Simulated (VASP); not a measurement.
# KZnI3 (Amm2) in VASP: single point with PBE

Aim: the single point of KZnI3 with PBE.

Program: VASP 6.6.1. These are calculated values, not measurements. Logs are shortened: lines on timing, memory, paths and dates and some standing lists are left out, and cuts for length are marked.

## (1) The cell of the first run

The structure is orthorhombic, space group Amm2 (No. 38). The conventional cell has a = 5.664 Å, b = 8.286 Å, c = 8.266 Å, α = 90.00°, β = 90.00°, γ = 90.00°. K (site symmetry mm2) has 12 I at 3.91 to 4.36 Å and 8 Zn at 4.79 to 5.23 Å within 5.3 Å. Within 3.5 Å of Zn (site symmetry mm2) lie 6 I at 2.68 to 3.20 Å. Within 4.4 Å of I (site symmetry mm2) lie 2 Zn at 2.87 Å and 4 K at 3.91 to 4.36 Å and 8 I at 4.01 to 4.13 Å. I (site symmetry m) has 2 Zn at 2.68 to 3.20 Å within 3.5 Å.

The cell was generated, and may not be a known phase.

## (2) Single point, PBE

INCAR reads:

```
ALGO = Normal
EDIFF = 1E-6
ENCUT = 500
GGA = PE
GGA_COMPAT = False
ISIF = 2
ISMEAR = 0
LASPH = True
LCHARG = False
LREAL = False
LWAVE = False
NBANDS = 29
NELM = 120
PREC = Accurate
SIGMA = 0.15
```

KPOINTS reads:

```
k-points
0
Gamma
  3 2 2
```

POSCAR reads:

```
KZnI3
1.0
    5.6638917217      0.0000000000      0.0000000000
    0.0000000000      4.1430786974      4.1328625342
    0.0000000000     -4.1430786974      4.1328625342
K Zn I
1 1 3
Direct
    0.0000000000     -0.0064929836     -0.0064929836
    0.5000000000      0.5258429141      0.5258429141
    0.0000000000      0.4663994331      0.4663994331
    0.5000000000      0.4721071786      0.9809434278
    0.5000000000      0.9809434278      0.4721071786
```

Potentials or basis: VASP PAW PBE potentials, release 64 (K_sv, Zn, I).

The run is started by

```
$ cat potpaw_PBE.64/K_sv/POTCAR potpaw_PBE.64/Zn/POTCAR potpaw_PBE.64/I/POTCAR > POTCAR
$ mpirun -np 1 vasp_std > vasp.out
```

OUTCAR:

```text
EDIFF = 1E-6
   ENCUT = 500
   GGA = PE
   ISIF = 2
   ISMEAR = 0
   LASPH = True
   LREAL = False
   NELM = 120
   PREC = Accurate

 ion  position               nearest neighbor table
   1  0.000  0.994  0.994-
   2  0.500  0.526  0.526-   4 2.68   5 2.68   3 2.87   3 2.87   5 3.20   4 3.20
   3  0.000  0.466  0.466-   2 2.87   2 2.87
   4  0.500  0.472  0.981-   2 2.68   2 3.20
   5  0.500  0.981  0.472-   2 2.68   2 3.20

  LATTYP: Found a base centered orthorhombic cell.
 ALAT       =     8.2657250684
 B/A-ratio  =     1.0024719339
 C/A-ratio  =     0.6852262415

  Lattice vectors:

 A1 = (   0.0000000000,   4.1430786974,   4.1328625342)
 A2 = (   0.0000000000,  -4.1430786974,   4.1328625342)
 A3 = (   5.6638917217,   0.0000000000,   0.0000000000)

Analysis of symmetry for initial positions (statically):
=====================================================================
 Subroutine PRICEL returns:
 Original cell was already a primitive cell.

 Routine SETGRP: Setting up the symmetry group for a
 base centered orthorhombic supercell.

 Subroutine GETGRP returns: Found  4 space group operations
 (whereof  4 operations were pure point group operations)
 out of a pool of  8 trial point group operations.

The static configuration has the point symmetry C_2v.

Analysis of symmetry for dynamics (positions and initial velocities):
=====================================================================
 Subroutine PRICEL returns:
 Original cell was already a primitive cell.

 Routine SETGRP: Setting up the symmetry group for a
 base centered orthorhombic supercell.

 Subroutine GETGRP returns: Found  4 space group operations
 (whereof  4 operations were pure point group operations)
 out of a pool of  8 trial point group operations.

The dynamic configuration has the point symmetry C_2v.

 Subroutine INISYM returns: Found  4 space group operations
 (whereof  4 operations are pure point group operations),
 and found     1 'primitive' translations

----------------------------------------------------------------------------------------

                                     Primitive cell

  volume of cell :     193.9631

  direct lattice vectors                    reciprocal lattice vectors
     5.663891722  0.000000000  0.000000000     0.176557048  0.000000000  0.000000000
     0.000000000  4.143078697  4.132862534     0.000000000  0.120683201  0.120981522
     0.000000000 -4.143078697  4.132862534     0.000000000 -0.120683201  0.120981522

  length of vectors
     5.663891722  5.851978624  5.851978624     0.176557048  0.170882895  0.170882895

  position of ions in fractional coordinates (direct lattice)
     0.000000000  0.993507016  0.993507016
     0.500000000  0.525842914  0.525842914
     0.000000000  0.466399433  0.466399433
     0.500000000  0.472107179  0.980943428
     0.500000000  0.980943428  0.472107179

  ion indices of the primitive-cell ions
   primitive index   ion index
                 1           1
                 2           2
                 3           3
                 4           4
                 5           5

----------------------------------------------------------------------------------------

 KPOINTS: k-points

Automatic generation of k-mesh.
 Grid dimensions read from file:
 generate k-points for:    3    2    2

 Generating k-lattice:

  Cartesian coordinates                     Fractional coordinates (reciprocal lattice)
     0.058852349  0.000000000  0.000000000     0.333333333  0.000000000  0.000000000
     0.000000000  0.060341601  0.060490761     0.000000000  0.500000000  0.000000000
     0.000000000 -0.060341601  0.060490761     0.000000000  0.000000000  0.500000000

  Length of vectors
     0.058852349  0.085441447  0.085441447

  Shift w.r.t. Gamma in fractional coordinates (k-lattice)
     0.000000000  0.000000000  0.000000000

 Subroutine IBZKPT returns following result:
 ===========================================

 Found      6 irreducible k-points:

 Following reciprocal coordinates:
            Coordinates               Weight
  0.000000  0.000000  0.000000      1.000000
  0.333333  0.000000  0.000000      2.000000
  0.000000  0.500000 -0.000000      2.000000
  0.333333  0.500000 -0.000000      4.000000
  0.000000  0.500000  0.500000      1.000000
  0.333333  0.500000  0.500000      2.000000
   k-points           NKPTS =      6   k-points in BZ     NKDIM =      6   number of bands    NBANDS=     29
   number of dos      NEDOS =    301   number of ions     NIONS =      5
   total plane-waves  NPLWV =  96768
   dimension x,y,z NGX =    42 NGY =   48 NGZ =   48
   dimension x,y,z NGXF=    84 NGYF=   96 NGZF=   96
   ions per type =               1   1   3
   NGX,Y,Z   is equivalent  to a cutoff of  12.33, 13.64, 13.64 a.u.
   NGXF,Y,Z  is equivalent  to a cutoff of  24.66, 27.27, 27.27 a.u.
 SYSTEM =  unknown system
   PREC   = accura    normal or accurate (medium, high low for compatibility)
   ISTART =      0    job   : 0-new  1-cont  2-samecut
   ICHARG =      2    charge: 1-file 2-atom 10-const
   ISPIN  =      1    spin polarized calculation?
   LNONCOLLINEAR =      F non collinear calculations
   LSORBIT =      F    spin-orbit coupling
   LASPH  =      T    aspherical Exc in radial PAW
   ENCUT  =  500.0 eV  36.75 Ry    6.06 a.u.  10.33 10.67 10.67*2*pi/ulx,y,z
   NELM   =    120;   NELMIN=  2; NELMDL= -5     # of ELM steps
   EDIFF  = 0.1E-05   stopping-criterion for ELM
   LREAL  =      F    real-space projection
   EDIFFG = 0.1E-04   stopping-criterion for IOM
   NSW    =      0    number of steps for IOM
   IBRION =     -1    ionic relax: 0-MD 1-quasi-New 2-CG
   NFREE  =      0    steps in history (QN), initial steepest desc. (CG)
   ISIF   =      2    stress and relaxation
   ISYM   =      2    0-nonsym 1-usesym 2-fastsym
   POTIM  = 0.5000    time-step for ionic-motion
   TEBEG  =    0.0;   TEEND  =   0.0 temperature during run
   PSTRESS=    0.0 pullay stress
   NELECT =      42.0000    total number of electrons
   NUPDOWN=      -1.0000    fix difference up-down
   EMIN   =  10.00;   EMAX   =-10.00  energy-range for DOS
   EFERMI =   0.00;   METHOD = LEGACY
   ISMEAR =     0;   SIGMA  =   0.15  broadening in eV -4-tet -1-fermi 0-gaus
   EFERMI_NEDOS =   21; number of points for ismear=-14 and -15
   IALGO  =     38    algorithm
   IMIX   =      4    mixing-type and parameters
     AMIX     =   0.40;   BMIX     =  1.00
     AMIX_MAG =   1.60;   BMIX_MAG =  1.00
  volume/ion in A,a.u.               =      38.79       261.79
  Fermi-wavevector in a.u.,A,eV,Ry     =   0.983071  1.857735 13.149060  0.966429
  Thomas-Fermi vector in A             =   2.114201
   LORBIT       =      0    0 simple, 1 ext, 2 COOP (PROOUT), +10 PAW based schemes
   GGA     = PE    functional components
   LHFCALC =     F    Hartree Fock is set to
   AEXX    =    0.0000 exact exchange contribution
   IVDW    =     0    specifies the selected vdW correction
   LEPSILON=     F    determine dielectric tensor
   LRPA    =     F    only Hartree local field effects (RPA)
 non-spin polarized calculation
 Gauss-broadening in eV      SIGMA  =   0.15
  energy-cutoff  :      500.00
  volume of cell :      193.96
 maximum number of plane-waves:      4956
 NGX is ok and might be reduce to    42
   NGX = 21   NGY = 21   NGZ = 21

 number of electron      42.0000021 magnetization

 Free energy of the ion-electron system (eV)
  ---------------------------------------------------
  ext. energy  EPLUGINS =         0.00000000
  ---------------------------------------------------
  free energy    TOTEN  =       -10.71466417 eV

  energy without entropy =      -10.68334645  energy(sigma->0) =      -10.69900531

 E-fermi :   1.3012     XC(G=0):  -7.8256

 val. band max:        1.1912363623   @ k =   0.3333   0.5000   0.5000
 cond. band min:       3.0621023417   @ k =   0.3333   0.0000   0.0000
 fundamental gap:      1.8708659794
 Fermi energy:         1.3011764933

 k-point     1 :       0.0000    0.0000    0.0000
  band No.  band energies     occupation
      1     -28.4905      2.00000
      2     -11.9530      2.00000
      3     -11.9526      2.00000
      4     -11.9499      2.00000
      5     -10.7409      2.00000
      6      -9.9469      2.00000
[... 21 lines left out ...]
     28       6.9076      0.00000
     29       9.1744      0.00000

 k-point     2 :       0.3333    0.0000    0.0000
  band No.  band energies     occupation
      1     -28.4904      2.00000
      2     -11.9666      2.00000
      3     -11.9517      2.00000
      4     -11.9491      2.00000
      5     -10.5587      2.00000
      6     -10.0260      2.00000
[... 21 lines left out ...]
     28       7.8387      0.00000
     29       8.2676      0.00000

 k-point     3 :       0.0000    0.5000   -0.0000
  band No.  band energies     occupation
      1     -28.4904      2.00000
      2     -11.9666      2.00000
      3     -11.9523      2.00000
      4     -11.9503      2.00000
      5     -10.4761      2.00000
      6     -10.1782      2.00000
[... 21 lines left out ...]
     28       7.8056      0.00000
     29       8.3714      0.00000

 k-point     4 :       0.3333    0.5000   -0.0000
  band No.  band energies     occupation
      1     -28.4904      2.00000
      2     -11.9612      2.00000
      3     -11.9599      2.00000
      4     -11.9495      2.00000
      5     -10.3258      2.00000
      6     -10.1595      2.00000
[... 21 lines left out ...]
     28       7.8457      0.00000
     29       8.2761      0.00000

 k-point     5 :       0.0000    0.5000    0.5000
  band No.  band energies     occupation
      1     -28.4904      2.00000
      2     -11.9614      2.00000
      3     -11.9586      2.00000
      4     -11.9517      2.00000
      5     -10.1856      2.00000
      6     -10.1627      2.00000
[... 21 lines left out ...]
     28       8.0065      0.00000
     29       8.3664      0.00000

 k-point     6 :       0.3333    0.5000    0.5000
  band No.  band energies     occupation
      1     -28.4903      2.00000
      2     -11.9573      2.00000
      3     -11.9557      2.00000
      4     -11.9539      2.00000
      5     -10.1606      2.00000
      6     -10.1497      2.00000
[... 21 lines left out ...]
     28       7.8469      0.00000
     29       8.4635      0.00000

------------------------ aborting loop because EDIFF is reached ----------------------------------------

  FORCE on cell =-STRESS in cart. coord.  units (eV):
  Direction    XX          YY          ZZ          XY          YZ          ZX
  --------------------------------------------------------------------------------------
  -------------------------------------------------------------------------------------
  Total        0.1244608      0.2969763      0.3792327      0.0000000      0.0000000      0.0000000
  in kB        1.0280737      2.4530891      3.1325449      0.0000000      0.0000000      0.0000000
  external PRESSURE =       2.2045692 kB  Pullay stress =       0.0000000 kB

 VOLUME and BASIS-vectors are now :
 -----------------------------------------------------------------------------
  energy-cutoff  :      500.00
  volume of cell :      193.96
      direct lattice vectors                 reciprocal lattice vectors
     5.663891722  0.000000000  0.000000000     0.176557048  0.000000000  0.000000000
     0.000000000  4.143078697  4.132862534     0.000000000  0.120683201  0.120981522
     0.000000000 -4.143078697  4.132862534     0.000000000 -0.120683201  0.120981522

 POSITION                                       TOTAL-FORCE (eV/Angst)
 -----------------------------------------------------------------------------------
      0.00000      0.00000      8.21206         0.000000      0.000000      0.020131
      2.83195      0.00000      4.34647         0.000000      0.000000      0.032946
      0.00000      0.00000      3.85513         0.000000      0.000000     -0.048478
      2.83195     -2.10815      6.00526         0.000000     -0.057521     -0.002300
      2.83195      2.10815      6.00526         0.000000      0.057521     -0.002300
 -----------------------------------------------------------------------------------
    total drift:                                0.000000     -0.000001     -0.000026

  FREE ENERGIE OF THE ION-ELECTRON SYSTEM (eV)
  ---------------------------------------------------
  free  energy   TOTEN  =       -10.7146641697 eV

  energy  without entropy=      -10.6833464468  energy(sigma->0) =      -10.69900531
```

Run time: 41 s. Hardware: 1 thread of Intel Xeon 8481C, shared host; peak memory 0.31 GiB.

Results:

| Quantity | Value |
| --- | --- |
| Free energy | -10.7147 eV |
| Pressure | 0.2 GPa |
| Largest force | 0.058 eV/Å |
| Band gap on the k mesh | zero (bands 21 and 22 overlap by 0.21 eV) |

Forces in eV/Å, atoms in the order of the input:
```
K    0.000  0.000  0.020
Zn   0.000  0.000  0.033
I    0.000  0.000 -0.048
I    0.000 -0.058 -0.002
I    0.000  0.058 -0.002
```

Levels at points of the mesh, in eV from the Fermi level:
```
           k point  band 19  band 20  band 21  band 22  band 23  band 24
(0.00, 0.00, 0.00)    -0.49    -0.45    -0.44    -0.32     3.38     4.98
(0.00, 0.50, 0.00)    -1.06    -0.62    -0.53     2.15     4.71     5.13
(0.00, 0.50, 0.50)    -1.21    -0.55    -0.13     3.42     4.77     5.05
```

Caveat: the k points lie up to 0.54 Å⁻¹ apart; semilocal functionals underestimate gaps, and a narrow one can read as zero; spin-orbit coupling is left out, which moves the levels of the heavy elements.

The gap in the log of VASP goes by the Fermi energy; the results here count the filled bands.